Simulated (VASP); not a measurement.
# SnO2 (Pnnm) in VASP: notebook

The runs below take SnO2 through single point, with PBEsol.

Everything below comes from runs of VASP 6.6.1. Logs are shortened: lines on timing, memory, paths and dates and some standing lists are left out, and cuts for length are marked.

### 1 The cell of the first run

The typed cell holds 6 atoms: a = 4.769 Å, b = 4.770 Å, c = 3.083 Å, α = 90.00°, β = 90.00°, γ = 90.00°.

### 2 Single point, PBEsol (strain along c alone, the other axes held: -4.0 %, then relaxed in part)

INCAR reads:

```
SYSTEM = SnO2
PREC     = Accurate       ! precision mode
ENCUT    = 520            ! plane-wave cutoff, eV
EDIFF    = 1E-6           ! SCF threshold, eV
ISMEAR   = 0              ! smearing method
SIGMA    = 0.02           ! smearing width, eV
LREAL    = .FALSE.        ! projectors in reciprocal space
LASPH    = .TRUE.         ! aspherical terms in the spheres
NELM     = 60             ! most SCF steps
ALGO     = Normal         ! electronic algorithm
ISIF     = 2              ! what is computed and relaxed
LWAVE    = .FALSE.        ! write WAVECAR
LCHARG   = .FALSE.        ! write CHGCAR
GGA      = PS             ! functional
NBANDS   = 35             ! bands
```

KPOINTS reads:

```
regular mesh
0
G
  6 6 8
  0 0 0
```

POSCAR reads:

```
SnO2
1.0
    4.7686576438      0.0000000000      0.0000000000
    0.0000000000      4.7700658055      0.0000000000
    0.0000000000      0.0000000000      3.0834999757
Sn O
2 4
Direct
    0.5000000000      0.5000000000      0.5000000000
    0.0000000000      0.0000000000      0.0000000000
    0.3039858378      0.3041665104      0.0000000000
    0.8039858378      0.1958334896      0.5000000000
    0.1960141622      0.8041665104      0.5000000000
    0.6960141622      0.6958334896      0.0000000000
```

Potentials or basis: VASP PAW PBE potentials, release 64 (Sn_d, O).

Launch:

```console
> cat potpaw_PBE.64/Sn_d/POTCAR potpaw_PBE.64/O/POTCAR > POTCAR
> mpirun -np 1 vasp_std > vasp.out
```

OUTCAR:

```text
SYSTEM = SnO2
   PREC = Accurate
   ENCUT = 520
   EDIFF = 1E-6
   ISMEAR = 0
   LREAL = .FALSE.
   LASPH = .TRUE.
   NELM = 60
   ISIF = 2
   GGA = PS

 ion  position               nearest neighbor table
   1  0.500  0.500  0.500-   3 2.03   6 2.03   3 2.03   6 2.03   5 2.05   4 2.05   2 3.71   2 3.71
                             2 3.71   2 3.71   2 3.71   2 3.71   2 3.71   2 3.71
   2  0.000  0.000  0.000-   4 2.03   5 2.03   4 2.03   5 2.03   3 2.05   6 2.05   1 3.71   1 3.71
                             1 3.71   1 3.71   1 3.71   1 3.71   1 3.71   1 3.71
   3  0.304  0.304  0.000-   1 2.03   1 2.03   2 2.05
   4  0.804  0.196  0.500-   2 2.03   2 2.03   1 2.05
   5  0.196  0.804  0.500-   2 2.03   2 2.03   1 2.05
   6  0.696  0.696  0.000-   1 2.03   1 2.03   2 2.05

  LATTYP: Found a simple orthorhombic cell.
 ALAT       =     3.0834999757
 B/A-ratio  =     1.5465080854
 C/A-ratio  =     1.5469647618

  Lattice vectors:

 A1 = (   0.0000000000,   0.0000000000,   3.0834999757)
 A2 = (   4.7686576438,   0.0000000000,   0.0000000000)
 A3 = (   0.0000000000,   4.7700658055,   0.0000000000)

Analysis of symmetry for initial positions (statically):
=====================================================================
 Subroutine PRICEL returns:
 Original cell was already a primitive cell.

 Routine SETGRP: Setting up the symmetry group for a
 simple orthorhombic supercell.

 Subroutine GETGRP returns: Found  8 space group operations
 (whereof  4 operations were pure point group operations)
 out of a pool of  8 trial point group operations.

The static configuration has the point symmetry C_2h.
 The point group associated with its full space group is D_2h.

Analysis of symmetry for dynamics (positions and initial velocities):
=====================================================================
 Subroutine PRICEL returns:
 Original cell was already a primitive cell.

 Routine SETGRP: Setting up the symmetry group for a
 simple orthorhombic supercell.

 Subroutine GETGRP returns: Found  8 space group operations
 (whereof  4 operations were pure point group operations)
 out of a pool of  8 trial point group operations.

The dynamic configuration has the point symmetry C_2h.
 The point group associated with its full space group is D_2h.

 Subroutine INISYM returns: Found  8 space group operations
 (whereof  4 operations are pure point group operations),
 and found     1 'primitive' translations

----------------------------------------------------------------------------------------

                                     Primitive cell

  volume of cell :      70.1398

  direct lattice vectors                    reciprocal lattice vectors
     4.768657644  0.000000000  0.000000000     0.209702620  0.000000000  0.000000000
     0.000000000  4.770065805  0.000000000     0.000000000  0.209640714  0.000000000
     0.000000000  0.000000000  3.083499976     0.000000000  0.000000000  0.324306797

  length of vectors
     4.768657644  4.770065805  3.083499976     0.209702620  0.209640714  0.324306797

  position of ions in fractional coordinates (direct lattice)
     0.500000000  0.500000000  0.500000000
     0.000000000  0.000000000  0.000000000
     0.303985838  0.304166510  0.000000000
     0.803985838  0.195833490  0.500000000
     0.196014162  0.804166510  0.500000000
     0.696014162  0.695833490  0.000000000

  ion indices of the primitive-cell ions
   primitive index   ion index
                 1           1
                 2           2
                 3           3
                 4           4
                 5           5
                 6           6

----------------------------------------------------------------------------------------

 KPOINTS: regular mesh

Automatic generation of k-mesh.
 Grid dimensions read from file:
 generate k-points for:    6    6    8

 Generating k-lattice:

  Cartesian coordinates                     Fractional coordinates (reciprocal lattice)
     0.034950437  0.000000000  0.000000000     0.166666667  0.000000000  0.000000000
     0.000000000  0.034940119  0.000000000     0.000000000  0.166666667  0.000000000
     0.000000000  0.000000000  0.040538350     0.000000000  0.000000000  0.125000000

  Length of vectors
     0.034950437  0.034940119  0.040538350

  Shift w.r.t. Gamma in fractional coordinates (k-lattice)
     0.000000000  0.000000000  0.000000000

 Subroutine IBZKPT returns following result:
 ===========================================

 Found     80 irreducible k-points:

 Following reciprocal coordinates:
            Coordinates               Weight
  0.000000  0.000000  0.000000      1.000000
  0.166667  0.000000  0.000000      2.000000
  0.333333  0.000000  0.000000      2.000000
  0.500000  0.000000  0.000000      1.000000
  0.000000  0.166667  0.000000      2.000000
  0.166667  0.166667  0.000000      4.000000
[... 16 lines left out ...]
  0.333333  0.166667  0.125000      8.000000
[... 32 lines left out ...]
   NUPDOWN=      -1.0000    fix difference up-down
   EMIN   =  10.00;   EMAX   =-10.00  energy-range for DOS
   EFERMI =   0.00;   METHOD = LEGACY
   ISMEAR =     0;   SIGMA  =   0.02  broadening in eV -4-tet -1-fermi 0-gaus
   EFERMI_NEDOS =   21; number of points for ismear=-14 and -15
   IALGO  =     38    algorithm
   IMIX   =      4    mixing-type and parameters
     AMIX     =   0.40;   BMIX     =  1.00
     AMIX_MAG =   1.60;   BMIX_MAG =  1.00
  volume/ion in A,a.u.               =      11.69        78.89
  Fermi-wavevector in a.u.,A,eV,Ry     =   1.481680  2.799969 29.869904  2.195376
  Thomas-Fermi vector in A             =   2.595560
   LORBIT       =      0    0 simple, 1 ext, 2 COOP (PROOUT), +10 PAW based schemes
   GGA     = PS    functional components
   LHFCALC =     F    Hartree Fock is set to
   AEXX    =    0.0000 exact exchange contribution
   IVDW    =     0    specifies the selected vdW correction
   LEPSILON=     F    determine dielectric tensor
   LRPA    =     F    only Hartree local field effects (RPA)
 non-spin polarized calculation
 Gauss-broadening in eV      SIGMA  =   0.02
  energy-cutoff  :      520.00
  volume of cell :       70.14
 maximum number of plane-waves:      1908
 NGX is ok and might be reduce to    36

 number of electron      51.9999995 magnetization

 Free energy of the ion-electron system (eV)
  ---------------------------------------------------
  ext. energy  EPLUGINS =         0.00000000
  ---------------------------------------------------
  free energy    TOTEN  =       -39.48914343 eV

  energy without entropy =      -39.48914343  energy(sigma->0) =      -39.48914343

 E-fermi :   6.4355     XC(G=0): -11.6281

 val. band max:        6.2497080913   @ k =   0.0000   0.0000   0.0000
 cond. band min:       7.7042307223   @ k =   0.0000   0.0000   0.0000
 fundamental gap:      1.4545226310
 Fermi energy:         6.4355354297

 k-point     1 :       0.0000    0.0000    0.0000
  band No.  band energies     occupation
      1     -14.8811      2.00000
      2     -14.1014      2.00000
      3     -13.6992      2.00000
      4     -13.6585      2.00000
      5     -13.6585      2.00000
      6     -13.5460      2.00000
[... 27 lines left out ...]
     34      18.3022      0.00000
     35      18.6195      0.00000

 k-point     2 :       0.1667    0.0000    0.0000
  band No.  band energies     occupation
      1     -14.8376      2.00000
      2     -14.1495      2.00000
      3     -13.6981      2.00000
      4     -13.6565      2.00000
      5     -13.6564      2.00000
      6     -13.5934      2.00000
[... 27 lines left out ...]
     34      18.2432      0.00000
     35      18.6582      0.00000

 k-point     3 :       0.3333    0.0000    0.0000
  band No.  band energies     occupation
      1     -14.7115      2.00000
      2     -14.3050      2.00000
      3     -13.6945      2.00000
      4     -13.6578      2.00000
      5     -13.6525      2.00000
      6     -13.6523      2.00000
[... 27 lines left out ...]
     34      18.2265      0.00000
     35      18.6492      0.00000
[... 723 lines left out ...]
 k-point    23 :       0.3333    0.1667    0.1250
  band No.  band energies     occupation
      1     -14.6288      2.00000
      2     -14.2952      2.00000
      3     -13.8668      2.00000
      4     -13.8631      2.00000
      5     -13.6409      2.00000
      6     -13.5837      2.00000
[... 27 lines left out ...]
     34      18.3305      0.00000
     35      18.5849      0.00000

 k-point    24 :       0.5000    0.1667    0.1250
  band No.  band energies     occupation
      1     -14.4789      2.00000
      2     -14.4789      2.00000
      3     -13.8655      2.00000
      4     -13.8655      2.00000
      5     -13.6148      2.00000
      6     -13.6148      2.00000
[... 27 lines left out ...]
     34      18.3933      0.00000
     35      18.9120      0.00000

 [... further k-points ...]
[... 5 lines left out ...]
  --------------------------------------------------------------------------------------
  -------------------------------------------------------------------------------------
  Total        3.0667947      3.0604821      8.4635332      0.0000000      0.0000000      0.0000000
  in kB       70.0536597     69.9094623    193.3293641      0.0000000      0.0000000      0.0000000
  external PRESSURE =     111.0974954 kB  Pullay stress =       0.0000000 kB

 VOLUME and BASIS-vectors are now :
 -----------------------------------------------------------------------------
  energy-cutoff  :      520.00
  volume of cell :       70.14
      direct lattice vectors                 reciprocal lattice vectors
     4.768657644  0.000000000  0.000000000     0.209702620  0.000000000  0.000000000
     0.000000000  4.770065805  0.000000000     0.000000000  0.209640714  0.000000000
     0.000000000  0.000000000  3.083499976     0.000000000  0.000000000  0.324306797

 POSITION                                       TOTAL-FORCE (eV/Angst)
 -----------------------------------------------------------------------------------
      2.38433      2.38503      1.54175        -0.000000      0.000000      0.000000
      0.00000      0.00000      0.00000        -0.000000      0.000000      0.000000
      1.44960      1.45089      0.00000        -0.018136     -0.017872      0.000000
      3.83393      0.93414      1.54175        -0.018136      0.017872      0.000000
      0.93472      3.83593      1.54175         0.018136     -0.017872     -0.000000
      3.31905      3.31917      0.00000         0.018136      0.017872     -0.000000
 -----------------------------------------------------------------------------------
    total drift:                               -0.000000      0.000000      0.000000

  FREE ENERGIE OF THE ION-ELECTRON SYSTEM (eV)
  ---------------------------------------------------
  free  energy   TOTEN  =       -39.4891434344 eV

  energy  without entropy=      -39.4891434344  energy(sigma->0) =      -39.48914343
```

It took 97 s on 1 thread of AMD EPYC 9R45 (Zen 5), shared host; peak memory 0.24 GiB.

What came out:

```
Free energy            : -39.4891 eV
Pressure               : 11.1 GPa
Largest force          : 0.025 eV/Å
Band gap on the k mesh : 1.45 eV
```

Forces in eV/Å, atoms in the order of the input:
```
Sn   0.000  0.000  0.000
Sn   0.000  0.000  0.000
O   -0.018 -0.018  0.000
O   -0.018  0.018  0.000
O    0.018 -0.018  0.000
O    0.018  0.018  0.000
```

Levels at points of the mesh, in eV from the valence-band top:
```tsv
k point	band 24	band 25	band 26	band 27	band 28	band 29
(0.00, 0.00, 0.00)	-0.88	-0.88	0.00	1.45	6.51	6.51
(0.50, 0.00, 0.00)	-1.12	-0.69	-0.69	4.59	4.59	7.37
(0.00, 0.50, 0.00)	-1.12	-0.69	-0.69	4.59	4.59	7.37
(0.50, 0.50, 0.00)	-1.22	-1.03	-1.03	5.15	5.15	7.74
(0.00, 0.00, 0.50)	-1.74	-1.31	-1.31	6.34	6.34	9.55
(0.50, 0.00, 0.50)	-1.20	-0.79	-0.79	6.58	6.58	7.81
(0.00, 0.50, 0.50)	-1.20	-0.79	-0.79	6.58	6.58	7.80
(0.50, 0.50, 0.50)	-1.02	-0.94	-0.94	4.78	4.78	8.86
```

Caveat: the cell differs from its parent crystal (strain along c alone, the other axes held: -4.0 %, then relaxed in part); the stress differs along the axes, from 7 to 19 GPa; the PAW data sets were made with another functional, which shifts forces and pressure a little; spin-orbit coupling is left out, which moves the levels of the heavy elements.

### 3 Single point, PBEsol (strain along c alone, the other axes held: -2.0 %, then relaxed in part)

INCAR reads:

```
SYSTEM = SnO2
PREC = Accurate
ENCUT = 520
EDIFF = 1E-6
ISMEAR = 0
SIGMA = 0.02
LREAL = .FALSE.
LASPH = .TRUE.
NELM = 80
ALGO = Normal
ISIF = 2
LWAVE = .FALSE.
LCHARG = .TRUE.
GGA = PS
LELF = .TRUE.
LVHAR = .TRUE.
NBANDS = 35
```

KPOINTS reads:

```
Automatic mesh
0
G
  6 6 8
  0 0 0
```

POSCAR reads:

```
SnO2
1.0
    4.7686576438      0.0000000000      0.0000000000
    0.0000000000      4.7700658055      0.0000000000
    0.0000000000      0.0000000000      3.1477395585
Sn O
2 4
Direct
    0.5000000000      0.5000000000      0.5000000000
    0.0000000000      0.0000000000      0.0000000000
    0.3052152471      0.3053607036      0.0000000000
    0.8052152471      0.1946392964      0.5000000000
    0.1947847529      0.8053607036      0.5000000000
    0.6947847529      0.6946392964      0.0000000000
```

Potentials or basis: VASP PAW PBE potentials, release 64 (Sn_d, O).

Launch:

```console
> cat potpaw_PBE.64/Sn_d/POTCAR potpaw_PBE.64/O/POTCAR > POTCAR
> mpirun -np 1 vasp_std > vasp.out
```

Run time: 87 s. Hardware: 1 thread of AMD EPYC 9R45 (Zen 5), shared host; peak memory 0.24 GiB.

The run converged. Its results:

```yaml
Free_energy: -39.6216 eV
Pressure: 5.6 GPa
Largest_force: 0.021 eV/Å
Band_gap_on_the_k_mesh: 1.19 eV
```

Forces in eV/Å, atoms in the order of the input:
```
Sn   0.000  0.000  0.000
Sn   0.000  0.000  0.000
O   -0.015 -0.015  0.000
O   -0.015  0.015  0.000
O    0.015 -0.015  0.000
O    0.015  0.015  0.000
```

Stress tensor (GPa, compression positive):
```
3.58 0.00 0.00
0.00 3.56 0.00
0.00 0.00 9.53
```

Levels at points of the mesh, in eV from the valence-band top:
| k point | band 23 | band 24 | band 25 | band 26 | band 27 | band 28 | band 29 | band 30 |
| --- | --- | --- | --- | --- | --- | --- | --- | --- |
| (0.00, 0.00, 0.00) | -1.22 | -0.83 | -0.83 | 0.00 | 1.19 | 6.25 | 6.27 | 6.27 |
| (0.50, 0.00, 0.00) | -1.18 | -1.18 | -0.66 | -0.66 | 4.36 | 4.36 | 7.07 | 7.07 |
| (0.00, 0.50, 0.00) | -1.18 | -1.18 | -0.66 | -0.66 | 4.36 | 4.36 | 7.08 | 7.08 |
| (0.50, 0.50, 0.00) | -1.29 | -1.29 | -0.96 | -0.96 | 4.84 | 4.84 | 7.48 | 7.48 |
| (0.00, 0.00, 0.50) | -1.69 | -1.69 | -1.28 | -1.28 | 6.10 | 6.10 | 9.50 | 9.50 |
| (0.50, 0.00, 0.50) | -1.14 | -1.14 | -0.76 | -0.76 | 6.36 | 6.36 | 7.78 | 7.78 |
| (0.00, 0.50, 0.50) | -1.14 | -1.14 | -0.76 | -0.76 | 6.36 | 6.36 | 7.78 | 7.78 |
| (0.50, 0.50, 0.50) | -0.99 | -0.99 | -0.88 | -0.88 | 4.67 | 4.67 | 8.73 | 8.73 |

Caveat: the cell differs from its parent crystal (strain along c alone, the other axes held: -2.0 %, then relaxed in part); the stress differs along the axes, from 4 to 10 GPa; the PAW data sets were made with another functional, which shifts forces and pressure a little; spin-orbit coupling is left out, which moves the levels of the heavy elements.

### 4 Single point, PBEsol

This run uses another cell than the first one, of 12.18 Å³/atom.

INCAR reads:

```
  PREC = Accurate
  ENCUT = 520
  EDIFF = 1E-6
  ISMEAR = 0
  SIGMA = 0.02
  LREAL = False
  LASPH = True
  NELM = 60
  ALGO = Normal
  ISIF = 2
  LWAVE = False
  LCHARG = True
  GGA = PS
  LELF = True
  LVHAR = True
  NBANDS = 35
```

KPOINTS reads:

```
Automatic mesh
0
Gamma
  6 6 8
```

POSCAR reads:

```
SnO2
1.0
    4.7686576438      0.0000000000      0.0000000000
    0.0000000000      4.7700658055      0.0000000000
    0.0000000000      0.0000000000      3.2119791413
Sn O
2 4
Direct
    0.5000000000      0.5000000000      0.5000000000
    0.0000000000      0.0000000000      0.0000000000
    0.3062100025      0.3063470845      0.0000000000
    0.8062100025      0.1936529155      0.5000000000
    0.1937899975      0.8063470845      0.5000000000
    0.6937899975      0.6936529155      0.0000000000
```

Launch:

```console
> cat potpaw_PBE.64/Sn_d/POTCAR potpaw_PBE.64/O/POTCAR > POTCAR
> mpirun -np 1 vasp_std > vasp.out
```

Wall time 87 s (1 thread of AMD EPYC 9R45 (Zen 5), shared host); peak memory 0.25 GiB.

The run converged. Its results:

```
Free energy            : -39.6700 eV
Pressure               : 0.6 GPa
Largest force          : 0.016 eV/Å
Band gap on the k mesh : 0.91 eV
```

Forces in eV/Å, atoms in the order of the input:
```
Sn   0.000  0.000  0.000
Sn   0.000  0.000  0.000
O   -0.011 -0.011  0.000
O   -0.011  0.011  0.000
O    0.011 -0.011  0.000
O    0.011  0.011  0.000
```

Stress tensor (GPa, compression positive):
```
0.49 0.00 0.00
0.00 0.47 0.00
0.00 0.00 0.81
```

Levels at points of the mesh, in eV from the valence-band top:
```csv
k point,band 23,band 24,band 25,band 26,band 27,band 28,band 29,band 30
"(0.00, 0.00, 0.00)",-1.27,-0.78,-0.78,0.00,0.91,5.85,6.03,6.03
"(0.50, 0.00, 0.00)",-1.22,-1.22,-0.63,-0.63,4.13,4.13,6.80,6.80
"(0.00, 0.50, 0.00)",-1.22,-1.22,-0.63,-0.63,4.13,4.13,6.80,6.80
"(0.50, 0.50, 0.00)",-1.35,-1.35,-0.89,-0.89,4.53,4.53,7.23,7.23
"(0.00, 0.00, 0.50)",-1.64,-1.64,-1.25,-1.25,5.87,5.87,9.43,9.43
"(0.50, 0.00, 0.50)",-1.09,-1.09,-0.73,-0.73,6.14,6.14,7.73,7.73
"(0.00, 0.50, 0.50)",-1.09,-1.09,-0.73,-0.73,6.14,6.14,7.73,7.73
"(0.50, 0.50, 0.50)",-0.96,-0.96,-0.82,-0.82,4.54,4.54,8.61,8.61
```

Caveat: the PAW data sets were made with another functional, which shifts forces and pressure a little; spin-orbit coupling is left out, which moves the levels of the heavy elements.

### 5 Summary

```csv
cell,gap on the mesh (eV),pressure (GPa),largest force (eV/Å)
"a = 4.769, b = 4.770, c = 3.083 Å, 6 atoms, atomic positions A",1.45,11.1,0.03
"a = 4.769, b = 4.770, c = 3.148 Å, 6 atoms, atomic positions B",1.19,5.6,0.02
"a = 4.769, b = 4.770, c = 3.212 Å, 6 atoms, atomic positions C",0.91,0.6,0.02
```

Alike in all rows: task single point; level PBEsol; potentials or basis VASP PAW PBE potentials, release 64 (Sn_d, O); no spin polarisation; k mesh 6 × 6 × 8; cutoff (eV) 520; smearing gaussian 0.02 eV.

Caveats: the PAW data sets were made with another functional, which shifts forces and pressure a little; spin-orbit coupling is left out, which moves the levels of the heavy elements; the stress differs along the axes, from 7 to 19 GPa (at least some runs); the stress differs along the axes, from 4 to 10 GPa (at least some runs).

Absolute energies hang on the potentials; compare differences alone.
